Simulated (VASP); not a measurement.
# Ta2N (P-31m) in VASP: further runs, part 2 of 2

VASP 6.6.1. The steps go on from the part before.

### 4 Single point, PBE (13.47 Å³/atom, c/a of the conventional cell at fixed volume 0.8579)

File INCAR:

```
  ALGO = Normal
  EDIFF = 1E-6
  ENCUT = 520
  GGA = PE
  ISIF = 2
  ISMEAR = 0
  LASPH = T
  LCHARG = F
  LREAL = F
  LWAVE = F
  NBANDS = 50
  NELM = 80
  PREC = Accurate
  SIGMA = 0.15
```

File KPOINTS:

```
k-points
0
Gamma
  9 9 8
```

File POSCAR:

```
Ta2N
1.0
    5.4639445277      0.0000000000      0.0000000000
   -2.7319722638      4.7319147659      0.0000000000
    0.0000000000      0.0000000000      4.6875180103
Ta N
6 3
Direct
    0.6670723593      0.6670723593      0.7528547364
    0.0000000000      0.3329276407      0.7528547364
    0.3329276407      0.0000000000      0.7528547364
    0.3329276407      0.3329276407      0.2471452636
    0.0000000000      0.6670723593      0.2471452636
    0.6670723593      0.0000000000      0.2471452636
    0.6666666667      0.3333333333      0.5000000000
    0.3333333333      0.6666666667      0.5000000000
    0.0000000000      0.0000000000      0.0000000000
```

Potentials or basis: VASP PAW PBE potentials, release 64 (Ta_pv, N).

Launch:

```sh
cat potpaw_PBE.64/Ta_pv/POTCAR potpaw_PBE.64/N/POTCAR > POTCAR
mpirun -np 1 vasp_std > vasp.out
```

OUTCAR:

```text
EDIFF = 1E-6
   ENCUT = 520
   GGA = PE
   ISIF = 2
   ISMEAR = 0
   LASPH = T
   LREAL = F
   NELM = 80
   PREC = Accurate

 ion  position               nearest neighbor table
   1  0.667  0.667  0.753-   9 2.16   8 2.17   7 2.17   5 2.95   6 2.95   4 2.95   5 2.99   6 2.99
                             4 2.99   3 3.15   2 3.15   3 3.16   2 3.16   2 3.16   3 3.16
   2  0.000  0.333  0.753-   9 2.16   7 2.17   8 2.17   4 2.95   6 2.95   5 2.95   4 2.99   6 2.99
                             5 2.99   3 3.15   1 3.15   1 3.16   3 3.16   1 3.16   3 3.16
   3  0.333  0.000  0.753-   9 2.16   8 2.17   7 2.17   4 2.95   5 2.95   6 2.95   4 2.99   5 2.99
                             6 2.99   2 3.15   1 3.15   1 3.16   2 3.16   2 3.16   1 3.16
   4  0.333  0.333  0.247-   9 2.16   7 2.17   8 2.17   2 2.95   3 2.95   1 2.95   2 2.99   3 2.99
                             1 2.99   6 3.15   5 3.15   6 3.16   5 3.16   5 3.16   6 3.16
   5  0.000  0.667  0.247-   9 2.16   8 2.17   7 2.17   1 2.95   3 2.95   2 2.95   1 2.99   3 2.99
                             2 2.99   6 3.15   4 3.15   4 3.16   6 3.16   4 3.16   6 3.16
   6  0.667  0.000  0.247-   9 2.16   7 2.17   8 2.17   1 2.95   2 2.95   3 2.95   1 2.99   2 2.99
                             3 2.99   5 3.15   4 3.15   4 3.16   5 3.16   5 3.16   4 3.16
   7  0.667  0.333  0.500-   2 2.17   6 2.17   3 2.17   5 2.17   4 2.17   1 2.17
   8  0.333  0.667  0.500-   5 2.17   3 2.17   6 2.17   2 2.17   1 2.17   4 2.17
   9  0.000  0.000  0.000-   3 2.16   6 2.16   5 2.16   2 2.16   1 2.16   4 2.16

  LATTYP: Found a hexagonal cell.
 ALAT       =     5.4639445277
 C/A-ratio  =     0.8579000000

  Lattice vectors:

 A1 = (   5.4639445277,   0.0000000000,   0.0000000000)
 A2 = (  -2.7319722638,   4.7319147659,   0.0000000000)
 A3 = (   0.0000000000,   0.0000000000,   4.6875180103)

Analysis of symmetry for initial positions (statically):
=====================================================================
 Subroutine PRICEL returns:
 Original cell was already a primitive cell.

 Routine SETGRP: Setting up the symmetry group for a
 hexagonal supercell.

 Subroutine GETGRP returns: Found 12 space group operations
 (whereof 12 operations were pure point group operations)
 out of a pool of 24 trial point group operations.

The static configuration has the point symmetry D_3d.

Analysis of symmetry for dynamics (positions and initial velocities):
=====================================================================
 Subroutine PRICEL returns:
 Original cell was already a primitive cell.

 Routine SETGRP: Setting up the symmetry group for a
 hexagonal supercell.

 Subroutine GETGRP returns: Found 12 space group operations
 (whereof 12 operations were pure point group operations)
 out of a pool of 24 trial point group operations.

The dynamic configuration has the point symmetry D_3d.

 Subroutine INISYM returns: Found 12 space group operations
 (whereof 12 operations are pure point group operations),
 and found     1 'primitive' translations

----------------------------------------------------------------------------------------

                                     Primitive cell

  volume of cell :     121.1954
[... 82 lines left out ...]
 -0.111111  0.444444  0.125000     12.000000
  0.444444  0.111111  0.125000      6.000000
 [... further k-points ...]
   k-points           NKPTS =     81   k-points in BZ     NKDIM =     81   number of bands    NBANDS=     50
   number of dos      NEDOS =    301   number of ions     NIONS =      9
   total plane-waves  NPLWV =  63504
   dimension x,y,z NGX =    42 NGY =   42 NGZ =   36
   dimension x,y,z NGXF=    84 NGYF=   84 NGZF=   72
   ions per type =               6   3
   NGX,Y,Z   is equivalent  to a cutoff of  12.78, 12.78, 12.77 a.u.
   NGXF,Y,Z  is equivalent  to a cutoff of  25.56, 25.56, 25.54 a.u.
 SYSTEM =  unknown system
   PREC   = accura    normal or accurate (medium, high low for compatibility)
   ISTART =      0    job   : 0-new  1-cont  2-samecut
   ICHARG =      2    charge: 1-file 2-atom 10-const
   ISPIN  =      1    spin polarized calculation?
   LNONCOLLINEAR =      F non collinear calculations
   LSORBIT =      F    spin-orbit coupling
   LASPH  =      T    aspherical Exc in radial PAW
   ENCUT  =  520.0 eV  38.22 Ry    6.18 a.u.  10.16 10.16  8.72*2*pi/ulx,y,z
   NELM   =     80;   NELMIN=  2; NELMDL= -5     # of ELM steps
   EDIFF  = 0.1E-05   stopping-criterion for ELM
   LREAL  =      F    real-space projection
   EDIFFG = 0.1E-04   stopping-criterion for IOM
   NSW    =      0    number of steps for IOM
   IBRION =     -1    ionic relax: 0-MD 1-quasi-New 2-CG
   NFREE  =      0    steps in history (QN), initial steepest desc. (CG)
   ISIF   =      2    stress and relaxation
   ISYM   =      2    0-nonsym 1-usesym 2-fastsym
   POTIM  = 0.5000    time-step for ionic-motion
   TEBEG  =    0.0;   TEEND  =   0.0 temperature during run
   PSTRESS=    0.0 pullay stress
   NELECT =      81.0000    total number of electrons
   NUPDOWN=      -1.0000    fix difference up-down
   EMIN   =  10.00;   EMAX   =-10.00  energy-range for DOS
   EFERMI =   0.00;   METHOD = LEGACY
   ISMEAR =     0;   SIGMA  =   0.15  broadening in eV -4-tet -1-fermi 0-gaus
   EFERMI_NEDOS =   21; number of points for ismear=-14 and -15
   IALGO  =     38    algorithm
   IMIX   =      4    mixing-type and parameters
     AMIX     =   0.40;   BMIX     =  1.00
     AMIX_MAG =   1.60;   BMIX_MAG =  1.00
  volume/ion in A,a.u.               =      13.47        90.87
  Fermi-wavevector in a.u.,A,eV,Ry     =   1.431334  2.704830 27.874505  2.048718
  Thomas-Fermi vector in A             =   2.551082
   LORBIT       =      0    0 simple, 1 ext, 2 COOP (PROOUT), +10 PAW based schemes
   GGA     = PE    functional components
   LHFCALC =     F    Hartree Fock is set to
   AEXX    =    0.0000 exact exchange contribution
   IVDW    =     0    specifies the selected vdW correction
   LEPSILON=     F    determine dielectric tensor
   LRPA    =     F    only Hartree local field effects (RPA)
 non-spin polarized calculation
 Gauss-broadening in eV      SIGMA  =   0.15
  energy-cutoff  :      520.00
  volume of cell :      121.20
 maximum number of plane-waves:      3287
 NGX is ok and might be reduce to    42

 number of electron      80.9999987 magnetization

 Free energy of the ion-electron system (eV)
  ---------------------------------------------------
  ext. energy  EPLUGINS =         0.00000000
  ---------------------------------------------------
  free energy    TOTEN  =      -103.68412102 eV

  energy without entropy =     -103.64556783  energy(sigma->0) =     -103.66484442

 E-fermi :   7.3812     XC(G=0): -12.9001

 val. band max:        7.3697931086   @ k =   0.3333   0.2222   0.3750
 cond. band min:       7.3829193220   @ k =   0.0000   0.0000   0.2500
 fundamental gap:      0.0131262134
 Fermi energy:         7.3811635679

 k-point     1 :       0.0000    0.0000    0.0000
  band No.  band energies     occupation
      1     -28.3703      2.00000
      2     -27.9909      2.00000
      3     -27.8117      2.00000
      4     -27.8117      2.00000
      5     -27.7893      2.00000
      6     -27.7893      2.00000
[... 1261 lines left out ...]
     49      10.4860      0.00000
     50      10.7538      0.00000

 [... further k-points ...]

------------------------ aborting loop because EDIFF is reached ----------------------------------------

  FORCE on cell =-STRESS in cart. coord.  units (eV):
  Direction    XX          YY          ZZ          XY          YZ          ZX
  --------------------------------------------------------------------------------------
  -------------------------------------------------------------------------------------
  Total       -4.7287056     -4.7287056     13.1349226     -0.0000000      0.0000000      0.0000000
  in kB      -62.5124784    -62.5124784    173.6408717     -0.0000000      0.0000000      0.0000000
  external PRESSURE =      16.2053050 kB  Pullay stress =       0.0000000 kB

 VOLUME and BASIS-vectors are now :
 -----------------------------------------------------------------------------
  energy-cutoff  :      520.00
  volume of cell :      121.20
      direct lattice vectors                 reciprocal lattice vectors
     5.463944528  0.000000000  0.000000000     0.183017963  0.105665470  0.000000000
    -2.731972264  4.731914766  0.000000000     0.000000000  0.211330941  0.000000000
     0.000000000  0.000000000  4.687518010     0.000000000  0.000000000  0.213332514

 POSITION                                       TOTAL-FORCE (eV/Angst)
 -----------------------------------------------------------------------------------
      1.82242      3.15653      3.52902         0.021199      0.036718     -0.083429
     -0.90955      1.57539      3.52902         0.021199     -0.036718     -0.083429
      1.81910      0.00000      3.52902        -0.042399      0.000000     -0.083429
      0.90955      1.57539      1.15850        -0.021199     -0.036718      0.083429
     -1.82242      3.15653      1.15850        -0.021199      0.036718      0.083429
      3.64485      0.00000      1.15850         0.042399      0.000000      0.083429
      2.73197      1.57730      2.34376         0.000000      0.000000      0.000000
     -0.00000      3.15461      2.34376         0.000000      0.000000      0.000000
      0.00000      0.00000      0.00000         0.000000      0.000000      0.000000
 -----------------------------------------------------------------------------------
    total drift:                               -0.000000      0.000000     -0.000000

  FREE ENERGIE OF THE ION-ELECTRON SYSTEM (eV)
  ---------------------------------------------------
  free  energy   TOTEN  =      -103.6841210195 eV

  energy  without entropy=     -103.6455678265  energy(sigma->0) =     -103.66484442
```

Wall time 15 min (1 thread of Intel Xeon 8259CL, shared host); peak memory 0.48 GiB.

What came out:

- Free energy: -103.6841 eV
- Pressure: 1.6 GPa
- Largest force: 0.094 eV/Å
- Band gap on the k mesh: zero (an odd number of electrons rules out a gap without spin polarisation)

Forces on the atoms (eV/Å):
```
Ta   0.021  0.037 -0.083
Ta   0.021 -0.037 -0.083
Ta  -0.042  0.000 -0.083
Ta  -0.021 -0.037  0.083
Ta  -0.021  0.037  0.083
Ta   0.042  0.000  0.083
N    0.000  0.000  0.000
N    0.000  0.000  0.000
N    0.000  0.000  0.000
```

Caveat: the cell differs from its parent crystal (c/a of the conventional cell at fixed volume 0.8579); the stress differs along the axes, from -6 to 17 GPa; spin-orbit coupling is left out, which moves the levels of the heavy elements.

### 5 The runs side by side

```csv
cell,gap on the mesh (eV),pressure (GPa),largest force (eV/Å)
"a = 5.464, b = 5.464, c = 4.688 Å, angles 90.0, 90.0, 120.0°, 9 atoms, atomic positions A",none,25.1,8.60
"a = 5.387, b = 5.387, c = 4.822 Å, angles 90.0, 90.0, 120.0°, 9 atoms, atomic positions B",none,16.5,5.83
"a = 5.464, b = 5.464, c = 4.688 Å, angles 90.0, 90.0, 120.0°, 9 atoms, atomic positions C",none,1.6,0.09
```

Alike in all rows: task single point; level PBE; potentials or basis VASP PAW PBE potentials, release 64 (Ta_pv, N); no spin polarisation; k mesh 9 × 9 × 8; cutoff (eV) 520; smearing gaussian 0.15 eV.

Caveats: spin-orbit coupling is left out, which moves the levels of the heavy elements; forces of over 1 eV/Å act on the atoms, so gaps and moduli don't describe the material at rest (at least some runs); the stress differs along the axes, from 20 to 36 GPa (at least some runs); the stress differs along the axes, from 13 to 23 GPa (at least some runs); the stress differs along the axes, from -6 to 17 GPa (at least some runs).

Total energies depend on the potentials used, so only differences within one code and one set of settings carry meaning.
